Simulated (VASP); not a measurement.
Here is a VASP 6.6.1 calculation.

The input INCAR:

```
  PREC = Accurate
  ENCUT = 520
  EDIFF = 1E-6
  ISMEAR = 0
  SIGMA = 0.1
  LREAL = F
  LASPH = T
  NELM = 80
  ALGO = Normal
  ISIF = 2
  LWAVE = F
  LCHARG = F
  GGA = PS
  NBANDS = 19
```

KPOINTS

```
Automatic mesh
0
Gamma
  14 14 14
```

The input POSCAR:

```
Cr
1.0
    2.7580029521      0.0000000000      0.0000000000
    0.0000000000      2.7580029521      0.0000000000
    0.0000000000      0.0000000000      2.8480601913
Cr
2
Direct
    0.0000000000      0.0000000000      0.0000000000
    0.5000000000      0.5000000000      0.5000000000
```

Potentials or basis: VASP PAW PBE potentials, release 64 (Cr_pv).

Run with:

```bash
$ cat potpaw_PBE.64/Cr_pv/POTCAR > POTCAR
$ mpirun -np 1 vasp_std > vasp.out
```

Estimate the pressure.

8.2 GPa.

What does it give for the band gap on the k mesh?

Zero (band 12 reaches 13.20 eV, above the bottom of band 13 at 11.32 eV).

Stress tensor (GPa, compression positive):
```
12.42  0.00  0.00
 0.00 12.42  0.00
 0.00  0.00 -0.12
```

Caveat: the cell differs from its parent crystal (biaxial strain in the a-b plane: -2.0 %); the PAW data sets were made with another functional, which shifts forces and pressure a little; the run has no spin polarisation. Spin polarisation is off, so any magnetic state and its effect on volume and gap are missing.

The PBEsol single point behind this (2 atoms in its input) took 29 s on one MPI rank of Intel Xeon 6975P-C (Granite Rapids). The host was shared with other jobs.
